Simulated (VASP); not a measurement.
A run of VASP 6.6.1:

The input INCAR:

```
SYSTEM = Se
  PREC = Accurate
  ENCUT = 520
  EDIFF = 1E-6
  ISMEAR = 0
  SIGMA = 0.02
  LREAL = .FALSE.
  LASPH = .TRUE.
  NELM = 100
  ALGO = Normal
  ISIF = 2
  LWAVE = .FALSE.
  LCHARG = .FALSE.
  GGA = PE
  NBANDS = 16
```

Contents of KPOINTS:

```
regular mesh
0
G
  6 6 6
  0 0 0
```

POSCAR

```
Se
1.0
    4.3809307344      0.0000000000      0.0000000000
   -2.1904653672      3.7939973082      0.0000000000
    0.0000000000      0.0000000000      5.0595832274
Se
3
Direct
    0.2269703241      0.0000000000      0.3333333333
    0.0000000000      0.2269703241      0.6666666667
    0.7730296759      0.7730296759      0.0000000000
```

Potentials or basis: VASP PAW PBE potentials, release 64 (Se).

Launch:

```bash
$ cat potpaw_PBE.64/Se/POTCAR > POTCAR
$ mpirun -np 1 vasp_std > vasp.out
```

Hardware: 1 thread of Intel(R) Xeon(R) Platinum 8488C (Sapphire Rapids), on a shared host.

Question: How long does it take, and how much memory?

Answer: It took 37 s on 1 thread of Intel(R) Xeon(R) Platinum 8488C (Sapphire Rapids) (shared host), peak memory 0.22 GiB. Counts: scf iterations 12, k points 34.
